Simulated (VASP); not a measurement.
# ZrSe2 in VASP: single point with PBE+D3(BJ)

Aim: the single point of ZrSe2 with PBE+D3(BJ).

All numbers are computed with VASP 6.6.1; they aren't measurements. Logs are shortened: lines on timing, memory, paths and dates and some standing lists are left out, and cuts for length are marked.

## Step 1: The cell of the first run

The cell holds a slab with vacuum, 3 atoms: a = 3.789 Å, b = 3.789 Å, c = 24.540 Å, α = 90.00°, β = 90.00°, γ = 120.00°.

## Step 2: Single point, PBE+D3(BJ)

INCAR reads:

```
SYSTEM = ZrSe2
ALGO = Normal
DIPOL = 0.5 0.5 0.624
EDIFF = 1E-6
ENCUT = 400
GGA = PE
GGA_COMPAT = .False.
IDIPOL = 3
ISIF = 2
ISMEAR = 0
IVDW = 12
LASPH = .True.
LCHARG = .True.
LDIPOL = .True.
LELF = .True.
LREAL = .False.
LVACPOTAV = .True.
LVHAR = .True.
LWAVE = .False.
NBANDS = 19
NELM = 120
NELMDL = -8
PREC = Accurate
SIGMA = 0.04
```

KPOINTS reads:

```
k-points
0
Gamma
  12 12 1
  0 0 0
```

POSCAR reads:

```
ZrSe2
1.0
    3.7891930090      0.0000000000      0.0000000000
   -1.8945965045      3.2815374056      0.0000000000
    0.0000000000      0.0000000000     24.5400000000
Se Zr
2 1
Direct
    0.0000000000      0.0000000000      0.5600330604
    0.6666666667      0.3333333333      0.6885626572
    0.3333333333      0.6666666667      0.6242274389
```

Potentials or basis: VASP PAW PBE potentials, release 64 (Se, Zr_sv).

Started as:

```bash
cat potpaw_PBE.64/Se/POTCAR potpaw_PBE.64/Zr_sv/POTCAR > POTCAR
mpirun -np 1 vasp_std > vasp.out
```

OUTCAR:

```text
SYSTEM = ZrSe2
   EDIFF = 1E-6
   ENCUT = 400
   GGA = PE
   ISIF = 2
   ISMEAR = 0
   IVDW = 12
   LASPH = .True.
   LREAL = .False.
   NELM = 120
   NELMDL = -8
   PREC = Accurate
 IVDW          = 12

 ion  position               nearest neighbor table
   1  0.000  0.000  0.560-   3 2.70   3 2.70   3 2.70
   2  0.667  0.333  0.689-   3 2.70   3 2.70   3 2.70
   3  0.333  0.667  0.624-   1 2.70   1 2.70   1 2.70   2 2.70   2 2.70   2 2.70

  LATTYP: Found a hexagonal cell.
 ALAT       =     3.7891930090
 C/A-ratio  =     6.4763130149

  Lattice vectors:

 A1 = (   3.7891930090,   0.0000000000,   0.0000000000)
 A2 = (  -1.8945965045,   3.2815374056,   0.0000000000)
 A3 = (   0.0000000000,   0.0000000000,  24.5400000000)

Analysis of symmetry for initial positions (statically):
=====================================================================
 Subroutine PRICEL returns:
 Original cell was already a primitive cell.

 Routine SETGRP: Setting up the symmetry group for a
 hexagonal supercell.

 Subroutine GETGRP returns: Found  6 space group operations
 (whereof  6 operations were pure point group operations)
 out of a pool of 24 trial point group operations.

The static configuration has the point symmetry C_3v.

Analysis of symmetry for dynamics (positions and initial velocities):
=====================================================================
 Subroutine PRICEL returns:
 Original cell was already a primitive cell.

 Routine SETGRP: Setting up the symmetry group for a
 hexagonal supercell.

 Subroutine GETGRP returns: Found  6 space group operations
 (whereof  6 operations were pure point group operations)
 out of a pool of 24 trial point group operations.

The dynamic configuration has the point symmetry C_3v.

 Subroutine INISYM returns: Found  6 space group operations
 (whereof  6 operations are pure point group operations),
 and found     1 'primitive' translations

----------------------------------------------------------------------------------------

                                     Primitive cell

  volume of cell :     305.1397

  direct lattice vectors                    reciprocal lattice vectors
     3.789193009  0.000000000  0.000000000     0.263908436  0.152367606  0.000000000
    -1.894596504  3.281537406  0.000000000     0.000000000  0.304735213  0.000000000
     0.000000000  0.000000000 24.540000000     0.000000000  0.000000000  0.040749796

  length of vectors
[... 83 lines left out ...]
   NFREE  =      0    steps in history (QN), initial steepest desc. (CG)
   ISIF   =      2    stress and relaxation
   ISYM   =      2    0-nonsym 1-usesym 2-fastsym
   POTIM  = 0.5000    time-step for ionic-motion
   TEBEG  =    0.0;   TEEND  =   0.0 temperature during run
   PSTRESS=    0.0 pullay stress
   NELECT =      24.0000    total number of electrons
   NUPDOWN=      -1.0000    fix difference up-down
   EMIN   =  10.00;   EMAX   =-10.00  energy-range for DOS
   EFERMI =   0.00;   METHOD = LEGACY
   ISMEAR =     0;   SIGMA  =   0.04  broadening in eV -4-tet -1-fermi 0-gaus
   EFERMI_NEDOS =   21; number of points for ismear=-14 and -15
   IALGO  =     38    algorithm
   IMIX   =      4    mixing-type and parameters
     AMIX     =   0.40;   BMIX     =  1.00
     AMIX_MAG =   1.60;   BMIX_MAG =  1.00
  volume/ion in A,a.u.               =     101.71       686.39
  Fermi-wavevector in a.u.,A,eV,Ry     =   0.701421  1.325494  6.693958  0.491992
  Thomas-Fermi vector in A             =   1.785844
   LORBIT       =      0    0 simple, 1 ext, 2 COOP (PROOUT), +10 PAW based schemes
   GGA     = PE    functional components
   LHFCALC =     F    Hartree Fock is set to
   AEXX    =    0.0000 exact exchange contribution
   IVDW    =    12    specifies the selected vdW correction
   LEPSILON=     F    determine dielectric tensor
   LRPA    =     F    only Hartree local field effects (RPA)
 non-spin polarized calculation
 Gauss-broadening in eV      SIGMA  =   0.04
  energy-cutoff  :      400.00
  volume of cell :      305.14
 maximum number of plane-waves:      5568
 NGX is ok and might be reduce to    28
   NGX = 13   NGY = 13   NGZ = 81

 dipolmoment           0.000000      0.000000     -0.000001 electrons x Angstroem

 number of electron      23.9999999 magnetization

 dipolmoment           0.000000      0.000000      0.000567 electrons x Angstroem

 Free energy of the ion-electron system (eV)
  ---------------------------------------------------
  ext. energy  EPLUGINS =         0.00000000
  ---------------------------------------------------
  free energy    TOTEN  =       -19.59233112 eV

  energy without entropy =      -19.59233112  energy(sigma->0) =      -19.59233112

 E-fermi :  -2.8652     XC(G=0):  -2.8117

 val. band max:       -3.1271146416   @ k =   0.0000   0.0000   0.0000
 cond. band min:      -2.6311459237   @ k =   0.5000   0.0000   0.0000
 fundamental gap:      0.4959687179
 Fermi energy:        -2.8652095901

 k-point     1 :       0.0000    0.0000    0.0000
  band No.  band energies     occupation
      1     -52.5674      2.00000
      2     -30.6075      2.00000
      3     -30.4993      2.00000
      4     -30.4993      2.00000
      5     -16.0638      2.00000
      6     -15.1729      2.00000
[... 395 lines left out ...]
      6     -15.0094      2.00000
[... 11 lines left out ...]
     18       4.2073      0.00000
     19       4.7510      0.00000

------------------------ aborting loop because EDIFF is reached ----------------------------------------

 vacuum level on the upper side and lower side of the slab       (xc-potential included)        -0.112        -0.110

 Edisp (eV)   -0.80604

 E8    (eV) :    -0.3868

  FORCE on cell =-STRESS in cart. coord.  units (eV):
  Direction    XX          YY          ZZ          XY          YZ          ZX
  --------------------------------------------------------------------------------------
  -------------------------------------------------------------------------------------
  Total      -0.52543    -0.52543     0.05023    -0.00000     0.00000     0.00000
  in kB      -2.75884    -2.75884     0.26371    -0.00000     0.00000     0.00000
  external pressure =       -1.75 kB  Pullay stress =        0.00 kB

 VOLUME and BASIS-vectors are now :
 -----------------------------------------------------------------------------
  energy-cutoff  :      400.00
  volume of cell :      305.14
      direct lattice vectors                 reciprocal lattice vectors
     3.789193009  0.000000000  0.000000000     0.263908436  0.152367606  0.000000000
    -1.894596504  3.281537406  0.000000000     0.000000000  0.304735213  0.000000000
     0.000000000  0.000000000 24.540000000     0.000000000  0.000000000  0.040749796

 POSITION                                       TOTAL-FORCE (eV/Angst)
 -----------------------------------------------------------------------------------
      0.00000      0.00000     13.74321        -0.000000      0.000000     -0.042180
      1.89460      1.09385     16.89733        -0.000000      0.000000      0.018854
     -0.00000      2.18769     15.31854         0.000000     -0.000000      0.023326
 -----------------------------------------------------------------------------------
    total drift:                                0.000000     -0.000000      0.000308

  FREE ENERGIE OF THE ION-ELECTRON SYSTEM (eV)
  ---------------------------------------------------
  free  energy   TOTEN  =       -20.3983756188 eV

  energy  without entropy=      -20.3983756188  energy(sigma->0) =      -20.39837562

 vacuum level on the upper side and lower side of the slab         2.485         2.476
```

OSZICAR:

```text
N       E                     dE             d eps       ncg     rms          rms(c)
DAV:   1     0.147395008776E+03    0.14740E+03   -0.91522E+03   930   0.763E+02
DAV:   2    -0.391846212027E+01   -0.15131E+03   -0.14832E+03   993   0.195E+02
DAV:   3    -0.208818964893E+02   -0.16963E+02   -0.16726E+02  1321   0.574E+01
DAV:   4    -0.212438541991E+02   -0.36196E+00   -0.36109E+00  1036   0.858E+00
[... 15 lines left out ...]
DAV:  20    -0.195922974167E+02   -0.30083E-04   -0.11213E-06   815   0.323E-03    0.150E-03
DAV:  21    -0.195923209474E+02   -0.23531E-04   -0.83677E-07   764   0.252E-03    0.490E-04
DAV:  22    -0.195923282642E+02   -0.73167E-05   -0.28424E-07   761   0.143E-03    0.475E-04
DAV:  23    -0.195923302774E+02   -0.20133E-05   -0.45783E-08   714   0.609E-04    0.203E-04
DAV:  24    -0.195923311171E+02   -0.83969E-06   -0.21702E-08   624   0.371E-04
   1 F= -.20398376E+02 E0= -.20398376E+02  d E =-.633234E-18
```

stdout:

```text
POSCAR found type information on POSCAR SeZr
 POSCAR found :  2 types and       3 ions
 scaLAPACK will be used
 LDA part: xc-table for (Slater+PW92), standard interpolation
 POSCAR, INCAR and KPOINTS ok, starting setup
 FFT: planning ... GRIDC
 FFT: planning ... GRID_SOFT
 FFT: planning ... GRID
 WAVECAR not read
 entering main loop
```

Run time: 3.1 min. Hardware: 1 thread of Intel Xeon 8481C, shared host; peak memory 0.36 GiB.

Results:

```
Free energy                            : -20.3984 eV
Largest force                          : 0.042 eV/Å
Band gap on the k mesh                 : 0.50 eV (least direct gap 1.12 eV)
Dispersion energy per atom             : -0.269 eV
Ionisation potential of the upper face : 5.61 eV
```

Forces in eV/Å, atoms in the order of the input:
```
Se   0.000  0.000 -0.042
Se   0.000  0.000  0.019
Zr   0.000  0.000  0.023
```

Caveat: semilocal functionals underestimate gaps, and a narrow one can read as zero.
